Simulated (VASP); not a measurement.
# Cd9S8 (a cell with a defect) in VASP: relaxation of the atoms with PBEsol

Aim: the relaxation of the atoms of Cd9S8 (a cell with a defect) with PBEsol.

Program: VASP 6.6.1. These are calculated values, not measurements. Logs are shortened: lines on timing, memory, paths and dates and some standing lists are left out, and cuts for length are marked.

### 1 The cell of the first run

The cell holds a defect, 17 atoms: a = 8.236 Å, b = 8.236 Å, c = 8.236 Å, α = 60.00°, β = 60.00°, γ = 60.00°.

### 2 Relaxation of the atoms, PBEsol (with an interstitial atom)

INCAR

```
PREC = Accurate ; ENCUT = 520
EDIFF = 1E-6 ; ISMEAR = 0
SIGMA = 0.02 ; LREAL = Auto
LASPH = T ; NELM = 60
ALGO = Normal ; ISIF = 2
LWAVE = F ; LCHARG = F
GGA = PS ; IBRION = 2
NSW = 80 ; EDIFFG = -0.02
LUSENCCL = F
```

KPOINTS

```
regular mesh
0
Gamma
  2 2 2
```

POSCAR

```
Cd9S8
1.0
    0.0000000000      5.8238935687     -5.8238935687
    5.8238935687      5.8238935687      0.0000000000
    5.8238935687      0.0000000000     -5.8238935687
Cd S
9 8
Direct
    0.5000000000      0.5000000000      0.0000000000
    0.5000000000      0.0000000000      0.0000000000
    1.0000000000      0.5000000000      0.0000000000
    1.0000000000      0.0000000000      0.0000000000
    0.5000000000      0.5000000000      0.5000000000
    0.5000000000      0.0000000000      0.5000000000
    1.0000000000      0.5000000000      0.5000000000
    1.0000000000      0.0000000000      0.5000000000
    0.7499577476      0.7433773376      0.7395836674
    0.3750000000      0.3750000000      0.3750000000
    0.3750000000      0.8750000000      0.3750000000
    0.8750000000      0.3750000000      0.3750000000
    0.8750000000      0.8750000000      0.3750000000
    0.3750000000      0.3750000000      0.8750000000
    0.3750000000      0.8750000000      0.8750000000
    0.8750000000      0.3750000000      0.8750000000
    0.8750000000      0.8750000000      0.8750000000
```

Potentials or basis: VASP PAW PBE potentials, release 64 (Cd, S).

Started as:

```console
cat potpaw_PBE.64/Cd/POTCAR potpaw_PBE.64/S/POTCAR > POTCAR
mpirun -np 1 vasp_std > vasp.out
```

OUTCAR:

```text
PREC = Accurate
   ENCUT = 520
   EDIFF = 1E-6
   ISMEAR = 0
   LREAL = Auto
   LASPH = T
   NELM = 60
   ISIF = 2
   GGA = PS
   IBRION = 2
   NSW = 80
   EDIFFG = -0.02

 ion  position               nearest neighbor table
   1  0.500  0.500  0.000-  10 2.52  16 2.52  15 2.52  14 2.52   9 2.88
   2  0.500  0.000  0.000-  11 2.52  17 2.52  15 2.52  14 2.52   9 3.01
   3  0.000  0.500  0.000-  12 2.52  14 2.52  16 2.52  17 2.52   9 2.97
   4  0.000  0.000  0.000-  13 2.52  15 2.52  16 2.52  17 2.52
   5  0.500  0.500  0.500-  12 2.52  14 2.52  10 2.52  11 2.52
   6  0.500  0.000  0.500-  13 2.52  15 2.52  10 2.52  11 2.52   9 2.85
   7  0.000  0.500  0.500-  10 2.52  16 2.52  13 2.52  12 2.52   9 2.81
   8  0.000  0.000  0.500-  11 2.52  17 2.52  13 2.52  12 2.52   9 2.95
   9  0.750  0.743  0.740-  13 2.45  16 2.48  15 2.52  17 2.64   7 2.81   6 2.85   1 2.88   8 2.95
                             3 2.97   2 3.01
  10  0.375  0.375  0.375-   1 2.52   7 2.52   6 2.52   5 2.52
  11  0.375  0.875  0.375-   2 2.52   8 2.52   6 2.52   5 2.52
  12  0.875  0.375  0.375-   3 2.52   5 2.52   7 2.52   8 2.52
  13  0.875  0.875  0.375-   9 2.45   6 2.52   4 2.52   8 2.52   7 2.52
  14  0.375  0.375  0.875-   3 2.52   5 2.52   1 2.52   2 2.52
  15  0.375  0.875  0.875-   4 2.52   6 2.52   1 2.52   2 2.52   9 2.52
  16  0.875  0.375  0.875-   9 2.48   7 2.52   1 2.52   3 2.52   4 2.52
  17  0.875  0.875  0.875-   2 2.52   8 2.52   4 2.52   3 2.52   9 2.64

  LATTYP: Found a face centered cubic cell.
 ALAT       =    11.6477871374

  Lattice vectors:

 A1 = (   0.0000000000,   5.8238935687,  -5.8238935687)
 A2 = (   5.8238935687,   5.8238935687,   0.0000000000)
 A3 = (   5.8238935687,   0.0000000000,  -5.8238935687)

Analysis of symmetry for initial positions (statically):
=====================================================================
 Subroutine PRICEL returns:
 Original cell was already a primitive cell.

 Routine SETGRP: Setting up the symmetry group for a
 face centered cubic supercell.

 Subroutine GETGRP returns: Found  1 space group operations
 (whereof  1 operations were pure point group operations)
 out of a pool of 48 trial point group operations.

The static configuration has the point symmetry C_1 .

Analysis of symmetry for dynamics (positions and initial velocities):
=====================================================================
 Subroutine PRICEL returns:
 Original cell was already a primitive cell.

 Routine SETGRP: Setting up the symmetry group for a
 face centered cubic supercell.

 Subroutine GETGRP returns: Found  1 space group operations
 (whereof  1 operations were pure point group operations)
 out of a pool of 48 trial point group operations.

The dynamic configuration has the point symmetry C_1 .

 Subroutine INISYM returns: Found  1 space group operations
 (whereof  1 operations are pure point group operations),
 and found     1 'primitive' translations

----------------------------------------------------------------------------------------

                                     Primitive cell

  volume of cell :     395.0666

  direct lattice vectors                    reciprocal lattice vectors
     0.000000000  5.823893569 -5.823893569    -0.085853217  0.085853217 -0.085853217
     5.823893569  5.823893569  0.000000000     0.085853217  0.085853217  0.085853217
     5.823893569  0.000000000 -5.823893569     0.085853217 -0.085853217 -0.085853217

  length of vectors
     8.236229271  8.236229271  8.236229271     0.148702134  0.148702134  0.148702134

  position of ions in fractional coordinates (direct lattice)
     0.500000000  0.500000000  0.000000000
     0.500000000  0.000000000  0.000000000
     0.000000000  0.500000000  0.000000000
     0.000000000  0.000000000  0.000000000
     0.500000000  0.500000000  0.500000000
     0.500000000  0.000000000  0.500000000
[... 9 lines left out ...]
     0.875000000  0.375000000  0.875000000
     0.875000000  0.875000000  0.875000000

  ion indices of the primitive-cell ions
   primitive index   ion index
                 1           1
                 2           2
                 3           3
                 4           4
                 5           5
[... 30 lines left out ...]

  Shift w.r.t. Gamma in fractional coordinates (k-lattice)
     0.000000000  0.000000000  0.000000000

 Subroutine IBZKPT returns following result:
 ===========================================

 Found      8 irreducible k-points:

 Following reciprocal coordinates:
            Coordinates               Weight
  0.000000  0.000000  0.000000      1.000000
  0.500000  0.000000  0.000000      1.000000
  0.000000  0.500000  0.000000      1.000000
  0.000000  0.000000  0.500000      1.000000
  0.500000  0.500000  0.500000      1.000000
  0.500000  0.500000  0.000000      1.000000
  0.000000  0.500000  0.500000      1.000000
  0.500000  0.000000  0.500000      1.000000
   k-points           NKPTS =      8   k-points in BZ     NKDIM =      8   number of bands    NBANDS=     93
   number of dos      NEDOS =    301   number of ions     NIONS =     17
   total plane-waves  NPLWV = 262144
   dimension x,y,z NGX =    64 NGY =   64 NGZ =   64
   dimension x,y,z NGXF=   128 NGYF=  128 NGZF=  128
   ions per type =               9   8
   NGX,Y,Z   is equivalent  to a cutoff of  12.92, 12.92, 12.92 a.u.
   NGXF,Y,Z  is equivalent  to a cutoff of  25.84, 25.84, 25.84 a.u.
 SYSTEM =  unknown system
   PREC   = accura    normal or accurate (medium, high low for compatibility)
   ISTART =      0    job   : 0-new  1-cont  2-samecut
   ICHARG =      2    charge: 1-file 2-atom 10-const
   ISPIN  =      1    spin polarized calculation?
   LNONCOLLINEAR =      F non collinear calculations
   LSORBIT =      F    spin-orbit coupling
   LASPH  =      T    aspherical Exc in radial PAW
   ENCUT  =  520.0 eV  38.22 Ry    6.18 a.u.  15.31 15.31 15.31*2*pi/ulx,y,z
   NELM   =     60;   NELMIN=  2; NELMDL= -5     # of ELM steps
   EDIFF  = 0.1E-05   stopping-criterion for ELM
   LREAL  =      T    real-space projection
   EDIFFG = -.2E-01   stopping-criterion for IOM
   NSW    =     80    number of steps for IOM
   IBRION =      2    ionic relax: 0-MD 1-quasi-New 2-CG
   NFREE  =      1    steps in history (QN), initial steepest desc. (CG)
   ISIF   =      2    stress and relaxation
   ISYM   =      2    0-nonsym 1-usesym 2-fastsym
   POTIM  = 0.5000    time-step for ionic-motion
   TEBEG  =    0.0;   TEEND  =   0.0 temperature during run
   PSTRESS=    0.0 pullay stress
   NELECT =     156.0000    total number of electrons
   NUPDOWN=      -1.0000    fix difference up-down
   EMIN   =  10.00;   EMAX   =-10.00  energy-range for DOS
   EFERMI =   0.00;   METHOD = LEGACY
   ISMEAR =     0;   SIGMA  =   0.02  broadening in eV -4-tet -1-fermi 0-gaus
   EFERMI_NEDOS =   21; number of points for ismear=-14 and -15
   IALGO  =     38    algorithm
   IMIX   =      4    mixing-type and parameters
     AMIX     =   0.40;   BMIX     =  1.00
     AMIX_MAG =   1.60;   BMIX_MAG =  1.00
  volume/ion in A,a.u.               =      23.24       156.83
  Fermi-wavevector in a.u.,A,eV,Ry     =   1.201046  2.269648 19.626557  1.442511
  Thomas-Fermi vector in A             =   2.336865
   LORBIT       =      0    0 simple, 1 ext, 2 COOP (PROOUT), +10 PAW based schemes
   GGA     = PS    functional components
   LHFCALC =     F    Hartree Fock is set to
   AEXX    =    0.0000 exact exchange contribution
   IVDW    =     0    specifies the selected vdW correction
   LEPSILON=     F    determine dielectric tensor
   LRPA    =     F    only Hartree local field effects (RPA)
 conjugate gradient relaxation of ions
 non-spin polarized calculation
 Gauss-broadening in eV      SIGMA  =   0.02
  energy-cutoff  :      520.00
  volume of cell :      395.07
 maximum number of plane-waves:     10777
 NGX is ok and might be reduce to    64

--------------------------------------- Ionic step        1  -------------------------------------------

 number of electron     156.0000032 magnetization

 Free energy of the ion-electron system (eV)
  ---------------------------------------------------
  ext. energy  EPLUGINS =         0.00000000
  ---------------------------------------------------
  free energy    TOTEN  =       -52.13457918 eV

  energy without entropy =      -52.12898710  energy(sigma->0) =      -52.13178314

------------------------ aborting loop because EDIFF is reached ----------------------------------------

  FORCE on cell =-STRESS in cart. coord.  units (eV):
  Direction    XX          YY          ZZ          XY          YZ          ZX
  --------------------------------------------------------------------------------------
  -------------------------------------------------------------------------------------
  Total       15.9108631     15.8008001     15.8287708     -0.6367114      1.0438190      0.3871399
  in kB       64.5258951     64.0795387     64.1929729     -2.5821587      4.2331679      1.5700311
  external PRESSURE =      64.2661355 kB  Pullay stress =       0.0000000 kB
[... 134 lines left out ...]
  FREE ENERGIE OF THE ION-ELECTRON SYSTEM (eV)
  ---------------------------------------------------
  free  energy   TOTEN  =       -52.5981404395 eV

  energy  without entropy=      -52.5895182049  energy(sigma->0) =      -52.59382932

[... ionic steps 4 to 10 ...]

--------------------------------------- Ionic step       11  -------------------------------------------

 number of electron     156.0000013 magnetization

------------------------ aborting loop because EDIFF is reached ----------------------------------------
[... 97 lines left out ...]
--------------------------------------- Ionic step       13  -------------------------------------------

 number of electron     156.0000013 magnetization

 Free energy of the ion-electron system (eV)
  ---------------------------------------------------
  ext. energy  EPLUGINS =         0.00000000
  ---------------------------------------------------
  free energy    TOTEN  =       -52.64201715 eV

  energy without entropy =      -52.63637560  energy(sigma->0) =      -52.63919637

 E-fermi :   4.1507     XC(G=0):  -9.7572

 val. band max:        4.1506453216   @ k =   0.0000   0.5000   0.0000
 cond. band min:       4.1508314002   @ k =   0.5000   0.0000   0.0000
 fundamental gap:      0.0001860786
 Fermi energy:         4.1507171367

 k-point     1 :       0.0000    0.0000    0.0000
  band No.  band energies     occupation
      1     -11.0480      2.00000
      2     -10.5861      2.00000
      3     -10.5771      2.00000
      4     -10.5715      2.00000
      5     -10.5682      2.00000
      6     -10.4108      2.00000
[... 733 lines left out ...]
     89       6.8108      0.00000
     90       6.9173      0.00000
 [bands above 90 left out]

------------------------ aborting loop because EDIFF is reached ----------------------------------------

  FORCE on cell =-STRESS in cart. coord.  units (eV):
  Direction    XX          YY          ZZ          XY          YZ          ZX
  --------------------------------------------------------------------------------------
  -------------------------------------------------------------------------------------
  Total       14.1553533     14.1519213     14.1543096      0.0071985     -0.0163495     -0.0000700
  in kB       57.4064924     57.3925740     57.4022594      0.0291931     -0.0663046     -0.0002837
  external PRESSURE =      57.4004419 kB  Pullay stress =       0.0000000 kB
[... 32 lines left out ...]
  FREE ENERGIE OF THE ION-ELECTRON SYSTEM (eV)
  ---------------------------------------------------
  free  energy   TOTEN  =       -52.6420171477 eV

  energy  without entropy=      -52.6363755989  energy(sigma->0) =      -52.63919637

 reached required accuracy - stopping structural energy minimisation
```

It took 17 min on 1 × NVIDIA H100 80GB with 1 thread of AMD EPYC 7R13 (Zen 3), shared host; peak memory 1.6 GiB.

Results:

* Free energy: -52.6420 eV
* Energy gained by relaxing: 29.8 meV/atom
* Ionic steps: 13
* Pressure after relaxing: 5.7 GPa
* Largest force after relaxing: 0.016 eV/Å
* Band gap on the k mesh: zero (bands 78 and 79 overlap by 1.08 eV)

Forces in eV/Å, atoms in the order of the input:
```
Cd   0.002  0.004 -0.005
Cd  -0.007 -0.006  0.005
Cd  -0.006 -0.008  0.005
Cd   0.013  0.004 -0.008
Cd  -0.006 -0.003  0.004
Cd   0.001  0.005 -0.003
Cd   0.002  0.003 -0.002
Cd  -0.007 -0.004  0.008
Cd   0.007  0.003 -0.004
S    0.002  0.001 -0.002
S    0.000 -0.001 -0.004
S    0.004  0.000  0.000
S   -0.003 -0.005  0.000
S    0.000  0.004  0.001
S   -0.002 -0.002  0.003
S   -0.004  0.000  0.004
S    0.004  0.004 -0.004
```

The path:
| step | energy change (eV) | largest force (eV/Å) | pressure (GPa) |
| --- | --- | --- | --- |
| 1 | 0.0000 | 1.4009 | 6.43 |
| 2 | -0.4105 | 0.4291 | 5.78 |
| 3 | -0.4636 | 0.2789 | 5.64 |
| 4 | -0.4636 | 0.2713 | 5.65 |
| 5 | -0.4834 | 0.1354 | 5.62 |
| 6 | -0.4888 | 0.2664 | 5.62 |
| 7 | -0.5007 | 0.1945 | 5.67 |
| 8 | -0.5050 | 0.1029 | 5.70 |
| 9 | -0.5008 | 0.1642 | 5.76 |
| 10 | -0.5056 | 0.0915 | 5.71 |
| 11 | -0.5073 | 0.0225 | 5.73 |
| 12 | -0.5073 | 0.0287 | 5.74 |
| 13 | -0.5074 | 0.0157 | 5.74 |

Final structure:
```xyz
17
Lattice="0.0000 5.8239 -5.8239 5.8239 5.8239 0.0000 5.8239 0.0000 -5.8239" Properties=species:S:1:pos:R:3 pbc="T T T"
Cd    2.9101    5.7116   -2.9135
Cd    0.1048    2.9080   -2.9079
Cd    2.9062    2.9064   -0.1072
Cd   11.6259   11.6391  -11.6342
Cd    5.8278    5.8259   -5.8265
Cd    2.9090    2.9145   -5.7109
Cd    5.7099    2.9129   -2.9108
Cd    2.9053    0.1082   -2.9054
Cd    8.7168    8.7278   -8.7239
S     4.3883    4.3890   -4.3888
S     7.2602    7.2618   -4.3839
S     4.3847    7.2607   -7.2602
S     7.2396   10.2285   -7.2402
S     7.2608    4.3837   -7.2619
S    10.2193    7.2470   -7.2464
S     7.2418    7.2431  -10.2253
S    10.2084   10.2112  -10.2104
```

Caveat: the k points lie up to 0.47 Å⁻¹ apart, too coarse for converged energies and pressures of a metal; the cell differs from its parent crystal (with an interstitial atom); the PAW data sets were made with another functional, which shifts forces and pressure a little.
